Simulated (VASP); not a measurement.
# Li (P6_3/mmc) in VASP: further runs

The runs below take Li through single point, relaxation of cell and atoms, with PBEsol.

Everything below comes from runs of VASP 6.6.1. Logs are shortened: lines on timing, memory, paths and dates and some standing lists are left out, and cuts for length are marked.

**1. The cell of the first run**

It takes space group P6_3/mmc (No. 194, hexagonal). Conventional cell: a = 3.051 Å, b = 3.051 Å, c = 10.026 Å, α = 90.00°, β = 90.00°, γ = 120.00°. Li (site symmetry -3m) has 12 Li at 3.05 to 3.06 Å within 4.0 Å. Li (site symmetry -6m2) has 12 Li at 3.05 to 3.06 Å within 4.0 Å.

This isn't the form of Li at room conditions, which is bcc.

**2. Single point, PBEsol**

Contents of INCAR:

```
PREC     = Accurate       # precision mode
ENCUT    = 520            # plane-wave cutoff, eV
EDIFF    = 1E-7           # SCF threshold, eV
ISMEAR   = 0              # smearing method
SIGMA    = 0.1            # smearing width, eV
LREAL    = F              # projectors in reciprocal space
LASPH    = T              # aspherical terms in the spheres
NELM     = 80             # most SCF steps
ALGO     = Normal         # electronic algorithm
ISIF     = 2              # what is computed and relaxed
LWAVE    = F              # write WAVECAR
LCHARG   = F              # write CHGCAR
GGA      = PS             # functional
NBANDS   = 14             # bands
```

Contents of KPOINTS:

```
Automatic mesh
0
Gamma
  18 18 4
```

Contents of POSCAR:

```
Li
1.0
    3.0506998841      0.0000000000      0.0000000000
   -1.5253499420      2.6419835990      0.0000000000
    0.0000000000      0.0000000000     10.0261793443
Li
4
Direct
    0.0000000000      0.0000000000      0.0000000000
    0.0000000000      0.0000000000      0.5000000000
    0.3333333333      0.6666666667      0.2500000000
    0.6666666667      0.3333333333      0.7500000000
```

Potentials or basis: VASP PAW PBE potentials, release 64 (Li_sv).

The run is started by

```sh
$ cat potpaw_PBE.64/Li_sv/POTCAR > POTCAR
$ mpirun -np 1 vasp_std > vasp.out
```

OUTCAR:

```text
PREC = Accurate
   ENCUT = 520
   EDIFF = 1E-7
   ISMEAR = 0
   LREAL = F
   LASPH = T
   NELM = 80
   ISIF = 2
   GGA = PS

 ion  position               nearest neighbor table
   1  0.000  0.000  0.000-
   2  0.000  0.000  0.500-
   3  0.333  0.667  0.250-
   4  0.667  0.333  0.750-

  LATTYP: Found a hexagonal cell.
 ALAT       =     3.0506998841
 C/A-ratio  =     3.2865177583

  Lattice vectors:

 A1 = (   3.0506998841,   0.0000000000,   0.0000000000)
 A2 = (  -1.5253499420,   2.6419835990,   0.0000000000)
 A3 = (   0.0000000000,   0.0000000000,  10.0261793443)

Analysis of symmetry for initial positions (statically):
=====================================================================
 Subroutine PRICEL returns:
 Original cell was already a primitive cell.

 Routine SETGRP: Setting up the symmetry group for a
 hexagonal supercell.

 Subroutine GETGRP returns: Found 24 space group operations
 (whereof 12 operations were pure point group operations)
 out of a pool of 24 trial point group operations.

The static configuration has the point symmetry D_3d.
 The point group associated with its full space group is D_6h.

Analysis of symmetry for dynamics (positions and initial velocities):
=====================================================================
 Subroutine PRICEL returns:
 Original cell was already a primitive cell.

 Routine SETGRP: Setting up the symmetry group for a
 hexagonal supercell.

 Subroutine GETGRP returns: Found 24 space group operations
 (whereof 12 operations were pure point group operations)
 out of a pool of 24 trial point group operations.

The dynamic configuration has the point symmetry D_3d.
 The point group associated with its full space group is D_6h.

 Subroutine INISYM returns: Found 24 space group operations
 (whereof 12 operations are pure point group operations),
 and found     1 'primitive' translations

----------------------------------------------------------------------------------------

                                     Primitive cell

  volume of cell :      80.8100

  direct lattice vectors                    reciprocal lattice vectors
     3.050699884  0.000000000  0.000000000     0.327793634  0.189251743  0.000000000
    -1.525349942  2.641983599  0.000000000     0.000000000  0.378503485  0.000000000
     0.000000000  0.000000000 10.026179344     0.000000000  0.000000000  0.099738890

  length of vectors
     3.050699884  3.050699884 10.026179344     0.378503485  0.378503485  0.099738890

  position of ions in fractional coordinates (direct lattice)
     0.000000000  0.000000000  0.000000000
     0.000000000  0.000000000  0.500000000
     0.333333333  0.666666667  0.250000000
     0.666666667  0.333333333  0.750000000

  ion indices of the primitive-cell ions
   primitive index   ion index
                 1           1
                 2           2
                 3           3
                 4           4

----------------------------------------------------------------------------------------

 KPOINTS: Automatic mesh

Automatic generation of k-mesh.
 Grid dimensions read from file:
 generate k-points for:   18   18    4

 Generating k-lattice:

  Cartesian coordinates                     Fractional coordinates (reciprocal lattice)
     0.018210757  0.010513986  0.000000000     0.055555556  0.000000000  0.000000000
     0.000000000  0.021027971  0.000000000     0.000000000  0.055555556  0.000000000
     0.000000000  0.000000000  0.024934723     0.000000000  0.000000000  0.250000000

  Length of vectors
     0.021027971  0.021027971  0.024934723

  Shift w.r.t. Gamma in fractional coordinates (k-lattice)
     0.000000000  0.000000000  0.000000000

 Subroutine IBZKPT returns following result:
 ===========================================

 Found    111 irreducible k-points:

 Following reciprocal coordinates:
            Coordinates               Weight
  0.000000  0.000000  0.000000      1.000000
  0.055556  0.000000  0.000000      6.000000
  0.111111  0.000000  0.000000      6.000000
  0.166667 -0.000000  0.000000      6.000000
  0.222222 -0.000000  0.000000      6.000000
  0.277778  0.000000  0.000000      6.000000
[... 16 lines left out ...]
  0.333333  0.111111  0.000000     12.000000
  0.388889  0.111111  0.000000     12.000000
 [... further k-points ...]
   k-points           NKPTS =    111   k-points in BZ     NKDIM =    111   number of bands    NBANDS=     14
   number of dos      NEDOS =    301   number of ions     NIONS =      4
   total plane-waves  NPLWV =  46080
   dimension x,y,z NGX =    24 NGY =   24 NGZ =   80
   dimension x,y,z NGXF=    48 NGYF=   48 NGZF=  160
   ions per type =               4
   NGX,Y,Z   is equivalent  to a cutoff of  13.08, 13.08, 13.26 a.u.
   NGXF,Y,Z  is equivalent  to a cutoff of  26.16, 26.16, 26.53 a.u.
 SYSTEM =  unknown system
   PREC   = accura    normal or accurate (medium, high low for compatibility)
   ISTART =      0    job   : 0-new  1-cont  2-samecut
   ICHARG =      2    charge: 1-file 2-atom 10-const
   ISPIN  =      1    spin polarized calculation?
   LNONCOLLINEAR =      F non collinear calculations
   LSORBIT =      F    spin-orbit coupling
   LASPH  =      T    aspherical Exc in radial PAW
   ENCUT  =  520.0 eV  38.22 Ry    6.18 a.u.   5.67  5.67 18.64*2*pi/ulx,y,z
   NELM   =     80;   NELMIN=  2; NELMDL= -5     # of ELM steps
   EDIFF  = 0.1E-06   stopping-criterion for ELM
   LREAL  =      F    real-space projection
   EDIFFG = 0.1E-05   stopping-criterion for IOM
   NSW    =      0    number of steps for IOM
   IBRION =     -1    ionic relax: 0-MD 1-quasi-New 2-CG
   NFREE  =      0    steps in history (QN), initial steepest desc. (CG)
   ISIF   =      2    stress and relaxation
   ISYM   =      2    0-nonsym 1-usesym 2-fastsym
   POTIM  = 0.5000    time-step for ionic-motion
   TEBEG  =    0.0;   TEEND  =   0.0 temperature during run
   PSTRESS=    0.0 pullay stress
   NELECT =      12.0000    total number of electrons
   NUPDOWN=      -1.0000    fix difference up-down
   EMIN   =  10.00;   EMAX   =-10.00  energy-range for DOS
   EFERMI =   0.00;   METHOD = LEGACY
   ISMEAR =     0;   SIGMA  =   0.10  broadening in eV -4-tet -1-fermi 0-gaus
   EFERMI_NEDOS =   21; number of points for ismear=-14 and -15
   IALGO  =     38    algorithm
   IMIX   =      4    mixing-type and parameters
     AMIX     =   0.40;   BMIX     =  1.00
     AMIX_MAG =   1.60;   BMIX_MAG =  1.00
  volume/ion in A,a.u.               =      20.20       136.33
  Fermi-wavevector in a.u.,A,eV,Ry     =   0.866922  1.638246 10.225519  0.751554
  Thomas-Fermi vector in A             =   1.985382
   LORBIT       =      0    0 simple, 1 ext, 2 COOP (PROOUT), +10 PAW based schemes
   GGA     = PS    functional components
   LHFCALC =     F    Hartree Fock is set to
   AEXX    =    0.0000 exact exchange contribution
   IVDW    =     0    specifies the selected vdW correction
   LEPSILON=     F    determine dielectric tensor
   LRPA    =     F    only Hartree local field effects (RPA)
 non-spin polarized calculation
 Gauss-broadening in eV      SIGMA  =   0.10
  energy-cutoff  :      520.00
  volume of cell :       80.81
 maximum number of plane-waves:      2210
 NGX is ok and might be reduce to    24

 number of electron      12.0000005 magnetization

 Free energy of the ion-electron system (eV)
  ---------------------------------------------------
  ext. energy  EPLUGINS =         0.00000000
  ---------------------------------------------------
  free energy    TOTEN  =        -7.87469243 eV

  energy without entropy =       -7.86414291  energy(sigma->0) =       -7.86941767

 E-fermi :   0.6409     XC(G=0):  -7.0258

 val. band max:        0.6397525444   @ k =   0.5000   0.0000   0.2500
 cond. band min:       0.6482464866   @ k =   0.0556   0.0000   0.0000
 fundamental gap:      0.0084939422
 Fermi energy:         0.6409167025

 k-point     1 :       0.0000    0.0000    0.0000
  band No.  band energies     occupation
      1     -45.2707      2.00000
      2     -45.2617      2.00000
      3     -45.2608      2.00000
      4     -45.2518      2.00000
      5      -2.9233      2.00000
      6      -1.8193      2.00000
      7      -1.8186      2.00000
      8       0.5830      1.58706
      9       3.5310      0.00000
     10       8.5372      0.00000
     11       8.5418      0.00000
     12      13.2796      0.00000
     13      13.2796      0.00000
     14      13.8538      0.00000

 k-point     2 :       0.0556    0.0000    0.0000
  band No.  band energies     occupation
      1     -45.2701      2.00000
      2     -45.2613      2.00000
      3     -45.2604      2.00000
      4     -45.2516      2.00000
      5      -2.8739      2.00000
      6      -1.7685      2.00000
      7      -1.7678      2.00000
      8       0.6482      0.91744
      9       3.5501      0.00000
     10       8.5608      0.00000
     11       8.5677      0.00000
     12      12.6683      0.00000
     13      12.8175      0.00000
     14      13.7336      0.00000

 k-point     3 :       0.1111    0.0000    0.0000
  band No.  band energies     occupation
      1     -45.2686      2.00000
      2     -45.2602      2.00000
      3     -45.2593      2.00000
      4     -45.2507      2.00000
      5      -2.7261      2.00000
      6      -1.6164      2.00000
      7      -1.6158      2.00000
      8       0.8438      0.00412
      9       3.6052      0.00000
     10       8.6146      0.00000
     11       8.6360      0.00000
     12      11.4654      0.00000
     13      12.0693      0.00000
     14      12.5613      0.00000

 k-point     4 :       0.1667   -0.0000    0.0000
  band No.  band energies     occupation
      1     -45.2663      2.00000
      2     -45.2585      2.00000
      3     -45.2575      2.00000
      4     -45.2496      2.00000
      5      -2.4795      2.00000
      6      -1.3638      2.00000
      7      -1.3631      2.00000
      8       1.1693      0.00000
      9       3.6860      0.00000
     10       8.5823      0.00000
     11       8.6941      0.00000
     12      10.2606      0.00000
     13      11.1068      0.00000
     14      11.3363      0.00000

 k-point     5 :       0.2222   -0.0000    0.0000
  band No.  band energies     occupation
      1     -45.2633      2.00000
      2     -45.2564      2.00000
      3     -45.2554      2.00000
      4     -45.2483      2.00000
      5      -2.1340      2.00000
      6      -1.0133      2.00000
      7      -1.0122      2.00000
      8       1.6239      0.00000
      9       3.7653      0.00000
     10       8.0059      0.00000
     11       8.4926      0.00000
[... 276 lines left out ...]
 k-point    22 :       0.2778    0.1111    0.0000
  band No.  band energies     occupation
      1     -45.2559      2.00000
      2     -45.2513      2.00000
      3     -45.2504      2.00000
      4     -45.2457      2.00000
      5      -0.9990      2.00000
      6       0.1084      2.00000
      7       0.1133      2.00000
      8       3.1014      0.00000
      9       3.6948      0.00000
     10       6.0485      0.00000
     11       6.5550      0.00000
     12       6.8348      0.00000
     13       8.3523      0.00000
     14       9.2318      0.00000

 k-point    23 :       0.3333    0.1111    0.0000
  band No.  band energies     occupation
      1     -45.2532      2.00000
      2     -45.2497      2.00000
      3     -45.2487      2.00000
      4     -45.2452      2.00000
      5      -0.3705      2.00000
      6       0.6853      0.53059
      7       0.6986      0.41484
      8       3.1515      0.00000
      9       3.8986      0.00000
     10       5.2281      0.00000
     11       5.4804      0.00000
     12       6.3057      0.00000
     13       7.8166      0.00000
     14       8.6446      0.00000

 k-point    24 :       0.3889    0.1111    0.0000
  band No.  band energies     occupation
      1     -45.2513      2.00000
      2     -45.2486      2.00000
      3     -45.2477      2.00000
      4     -45.2450      2.00000
      5       0.3113      2.00000
      6       1.1989      0.00000
      7       1.2546      0.00000
      8       2.4310      0.00000
      9       4.3355      0.00000
     10       4.4276      0.00000
     11       5.1039      0.00000
     12       6.4073      0.00000
     13       7.2899      0.00000
     14       7.3641      0.00000

 [... further k-points ...]

------------------------ aborting loop because EDIFF is reached ----------------------------------------

  FORCE on cell =-STRESS in cart. coord.  units (eV):
  Direction    XX          YY          ZZ          XY          YZ          ZX
  --------------------------------------------------------------------------------------
  -------------------------------------------------------------------------------------
  Total       -0.0520908     -0.0520908     -0.0394286     -0.0000000      0.0000000     -0.0000000
  in kB       -1.0327765     -1.0327765     -0.7817302     -0.0000000      0.0000000     -0.0000000
  external PRESSURE =      -0.9490944 kB  Pullay stress =       0.0000000 kB

 VOLUME and BASIS-vectors are now :
 -----------------------------------------------------------------------------
  energy-cutoff  :      520.00
  volume of cell :       80.81
      direct lattice vectors                 reciprocal lattice vectors
     3.050699884  0.000000000  0.000000000     0.327793634  0.189251743  0.000000000
    -1.525349942  2.641983599  0.000000000     0.000000000  0.378503485  0.000000000
     0.000000000  0.000000000 10.026179344     0.000000000  0.000000000  0.099738890

 POSITION                                       TOTAL-FORCE (eV/Angst)
 -----------------------------------------------------------------------------------
      0.00000      0.00000      0.00000         0.000000      0.000000     -0.000000
      0.00000      0.00000      5.01309         0.000000      0.000000     -0.000000
     -0.00000      1.76132      2.50654        -0.000000      0.000000     -0.000000
      1.52535      0.88066      7.51963        -0.000000     -0.000000      0.000000
 -----------------------------------------------------------------------------------
    total drift:                               -0.000000      0.000000     -0.000000

  FREE ENERGIE OF THE ION-ELECTRON SYSTEM (eV)
  ---------------------------------------------------
  free  energy   TOTEN  =        -7.8746924282 eV

  energy  without entropy=       -7.8641429148  energy(sigma->0) =       -7.86941767
```

It took 52 s on 1 thread of Intel Xeon 6975P-C (Granite Rapids), shared host; peak memory 0.24 GiB.

What came out:

* Free energy: -7.8747 eV
* Band gap on the k mesh: zero (bands 6 and 7 overlap by 4.04 eV)

Levels at points of the mesh, in eV from the Fermi level:
| k point | band 4 | band 5 | band 6 | band 7 | band 8 | band 9 |
| --- | --- | --- | --- | --- | --- | --- |
| (0.00, 0.00, 0.00) | -45.89 | -3.56 | -2.46 | -2.46 | -0.06 | 2.89 |
| (0.50, 0.00, 0.00) | -45.89 | -0.05 | 0.50 | 0.69 | 1.27 | 3.37 |
| (0.00, 0.00, 0.50) | -45.90 | -3.29 | -3.29 | -1.14 | -1.14 | 4.64 |
| (0.50, 0.00, 0.50) | -45.89 | 0.13 | 0.13 | 1.06 | 1.06 | 3.68 |

Caveat: the cutoff is under 1.25 times the usual one of these potentials, so pressure, stress and relaxed cells hold a basis-set (Pulay) error; the PAW data sets were made with another functional, which shifts forces and pressure a little.

**3. Relaxation of cell and atoms, PBEsol**

This run uses another cell than the first one, of 19.96 Å³/atom.

Contents of INCAR:

```
PREC     = Accurate       # precision mode
ENCUT    = 600            # plane-wave cutoff, eV
EDIFF    = 1E-6           # SCF threshold, eV
ISMEAR   = 0              # smearing method
SIGMA    = 0.1            # smearing width, eV
LREAL    = F              # projectors in reciprocal space
LASPH    = T              # aspherical terms in the spheres
NELM     = 60             # most SCF steps
ALGO     = Fast           # electronic algorithm
ISIF     = 3              # what is computed and relaxed
LWAVE    = F              # write WAVECAR
LCHARG   = F              # write CHGCAR
GGA      = PS             # functional
IBRION   = 2              # ionic algorithm
NSW      = 80             # ionic steps
EDIFFG   = -0.01          # ionic threshold
```

Contents of KPOINTS:

```
regular mesh
0
Gamma
  18 18 4
```

Contents of POSCAR:

```
Li
1.0
    3.0535316263      0.0000000000      0.0000000000
   -1.5267658131      2.6444359597      0.0000000000
    0.0000000000      0.0000000000      9.8851169729
Li
4
Direct
    0.0000000000      0.0000000000      0.0000000000
    0.0000000000      0.0000000000      0.5000000000
    0.3333333333      0.6666666667      0.2500000000
    0.6666666667      0.3333333333      0.7500000000
```

Potentials or basis: VASP PAW PBE potentials, release 64 (Li_sv).

The run is started by

```sh
$ cat potpaw_PBE.64/Li_sv/POTCAR > POTCAR
$ mpirun -np 1 vasp_std > vasp.out
```

Run time: 3.2 min. Hardware: 1 thread of Intel Xeon 6975P-C (Granite Rapids), shared host; peak memory 0.25 GiB.

The run converged. Its results:

* Free energy: -7.8758 eV
* Relaxed volume: 20.06 Å³/atom
* Relaxed cell: a = 3.040 Å, b = 3.040 Å, c = 10.026 Å, α = 90.00°, β = 90.00°, γ = 120.00°
* Space group after relaxing (to 0.1 Å): P6_3/mmc (No. 194)
* Energy gained by relaxing: 0.3 meV/atom
* Ionic steps: 7
* Pressure after relaxing: 0.0 GPa
* Band gap on the k mesh: zero (bands 6 and 7 overlap by 4.07 eV)

Step by step:
```
step  energy change (eV)  largest force (eV/Å)  pressure (GPa)  volume (Å³)
   1              0.0000                0.0000            0.11        79.82
   2             -0.0003                0.0000            0.02        79.99
   3             -0.0006                0.0000           -0.02        80.28
   4             -0.0006                0.0000           -0.12        80.88
   5             -0.0007                0.0000           -0.10        80.67
   6             -0.0009                0.0000           -0.08        80.51
   7             -0.0010                0.0000           -0.04        80.26
```

Final structure:
```
CELL_PARAMETERS angstrom
3.04027 0.00000 0.00000
-1.52013 2.63295 0.00000
0.00000 0.00000 10.02577
ATOMIC_POSITIONS crystal
Li 0.00000 0.00000 0.00000
Li 0.00000 0.00000 0.50000
Li 0.33333 0.66667 0.25000
Li 0.66667 0.33333 0.75000
```

Levels at points of the mesh, in eV from the Fermi level:
```tsv
k point	band 2	band 3	band 4	band 5	band 6	band 7	band 8	band 9	band 10
(0.00, 0.00, 0.00)	-45.88	-45.88	-45.87	-3.57	-2.47	-2.47	-0.08	2.89	7.89
(0.50, 0.00, 0.00)	-45.87	-45.87	-45.87	-0.04	0.51	0.70	1.28	3.40	3.45
(0.00, 0.00, 0.50)	-45.89	-45.88	-45.88	-3.30	-3.30	-1.15	-1.15	4.63	4.63
(0.50, 0.00, 0.50)	-45.87	-45.87	-45.87	0.14	0.14	1.07	1.07	3.71	3.71
```

Caveat: the cutoff is under 1.25 times the usual one of these potentials, so pressure, stress and relaxed cells hold a basis-set (Pulay) error; the PAW data sets were made with another functional, which shifts forces and pressure a little.
